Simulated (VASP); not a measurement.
A run of VASP 6.6.1 is set up as follows.

Contents of POSCAR:

```
AlN
1.0
    3.1138160000      0.0000000000      0.0000000000
   -1.5569080000      2.6966440000      0.0000000000
    0.0000000000      0.0000000000      4.9835290000
Al N
2 2
Direct
    0.6666670000      0.3333330000      0.4970000000
    0.3333330000      0.6666670000      0.9970000000
    0.3333330000      0.6666670000      0.3790010000
    0.6666670000      0.3333330000      0.8790010000
```

Contents of INCAR.step1:

```
PREC = Accurate
ENCUT = 580
ISMEAR = -1
SIGMA = 0.05
LREAL = F
LASPH = T
NELM = 120
NBANDS = 16
GGA = PE
ALGO = Normal
EDIFF = 1E-5
LWAVE = T
LCHARG = F
GGA_COMPAT = F
```

INCAR.step2

```
PREC = Accurate
ENCUT = 580
EDIFF = 1E-6
ISMEAR = -1
SIGMA = 0.05
LREAL = F
LASPH = T
NELM = 120
ALGO = Normal
ISIF = 2
LWAVE = F
LCHARG = F
METAGGA = R2SCAN
LMIXTAU = T
NBANDS = 16
ISTART = 1
GGA_COMPAT = F
```

The input KPOINTS:

```
regular mesh
0
Gamma
  4 4 2
```

Potentials or basis: VASP PAW PBE potentials, release 64 (Al, N).

The run is started by

```bash
$ cat potpaw_PBE.64/Al/POTCAR potpaw_PBE.64/N/POTCAR > POTCAR
$ cp INCAR.step1 INCAR
$ mpirun -np 1 vasp_std > vasp.out
$ cp INCAR.step2 INCAR
$ mpirun -np 1 vasp_std > vasp.out
```

What does it give for the band gap on the k mesh?

4.85 eV.

Estimate the pressure.

-1.5 GPa.

Predict the largest force.

0.003 eV/Å.

Forces in eV/Å, atoms in the order of the input:
```
Al   0.000  0.000 -0.003
Al   0.000  0.000 -0.003
N    0.000  0.000  0.003
N    0.000  0.000  0.003
```

Caveat: the k points lie up to 0.63 Å⁻¹ apart; the PAW data sets were made with another functional, which shifts forces and pressure a little.

Run time: the r2SCAN single point behind this (4 atoms in its input) took 28 s on one MPI rank of Intel Xeon (Emerald Rapids). The host was shared with other jobs, which can slow a run.
